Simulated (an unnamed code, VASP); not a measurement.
Two plane-wave programs on SnSe

```xyz
2
Lattice="0.0000 3.3640 3.3640 3.3640 0.0000 3.3640 3.3640 3.3640 0.0000" Properties=species:S:1:pos:R:3 pbc="T T T"
Sn    0.0000    0.0000    0.0000
Se    1.6820    1.6820    1.6820
```

Alike in both runs: task single point; functional PBE-based screened hybrid with a share of 0.35 of exact exchange and HFSCREEN = 0.5; k mesh 4 × 4 × 4; occupations fermi-dirac, width 0.02 eV; no spin polarisation.

|  | VASP | unnamed code |
| --- | --- | --- |
| version | VASP 6.6.1 | unnamed code |
| potentials or method | VASP PAW PBE potentials, release 64 (Sn_d, Se) | plane waves |
| plane-wave cutoff (eV) | 520 | 420 |
| valence electrons in the cell | 20 | 30 |

```tsv
	VASP	unnamed code	unnamed code less VASP
pressure (GPa)	0.0	0.1	+0.05
```

VASP's potentials were made for PBE, not for PBE-based screened hybrid. The functional is the same, so the differences come from potentials, cutoffs and numerics. VASP's potentials hold 20 valence electrons a cell and the unnamed code's 30, so a difference there can come from the potentials and not from the codes. The unnamed code's warnings: stress exchange threshold loose, stress scf threshold loose.

How long it took:

- unnamed code: 16 s of wall time on 4 threads of an Arm Neoverse N1, started by `dft run input.yaml --threads 4 --pin off --max-ram 3686MiB --backend cpu --events-out ev --progress --plain --runs-dir out`.

Each run was timed once on a host shared with other jobs, which can slow it. A time includes anything else that the run computed. The unnamed code was a development build. These times show the scale of the cost.
